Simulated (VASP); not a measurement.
CaS, 2 atoms in the cell. It takes space group R3m (No. 160, trigonal). The conventional cell has a = 3.984 Å, b = 3.984 Å, c = 9.759 Å, α = 90.00°, β = 90.00°, γ = 120.00°. Within 3.7 Å of Ca (site symmetry 3m) lie 6 S at 2.81 to 2.83 Å. S (site symmetry 3m) has 6 Ca at 2.81 to 2.83 Å within 3.7 Å.  This cell differs from its parent crystal: atom 1 moved by [-0.01, -0.01, -0.01] A.

```yaml
Program: VASP 6.6.1
Task: single point
Functional: PBEsol
Potentials_or_basis: VASP PAW PBE potentials, release 64 (Ca_sv, S)
Cutoff: 500 eV
k_mesh: 8 × 8 × 8
Occupations: gaussian, width 0.01 eV
Spin: no spin polarisation
Dipole_correction: no
Further_INCAR_settings: ALGO = Normal; EDIFF = 1e-06; NBANDS = 15
```

Potentials or basis: VASP PAW PBE potentials, release 64 (Ca_sv, S).

Command:

```console
$ cat potpaw_PBE.64/Ca_sv/POTCAR potpaw_PBE.64/S/POTCAR > POTCAR
$ mpirun -np 1 vasp_std > vasp.out
```

Hardware: 1 thread of AMD EPYC 7R13 Processor (Zen 3), on a shared host.

How long does it take, and how much memory?

It took 27 s on 1 thread of AMD EPYC 7R13 Processor (Zen 3) (shared host), peak memory 0.16 GiB. Counts: scf iterations 12, k points 65.
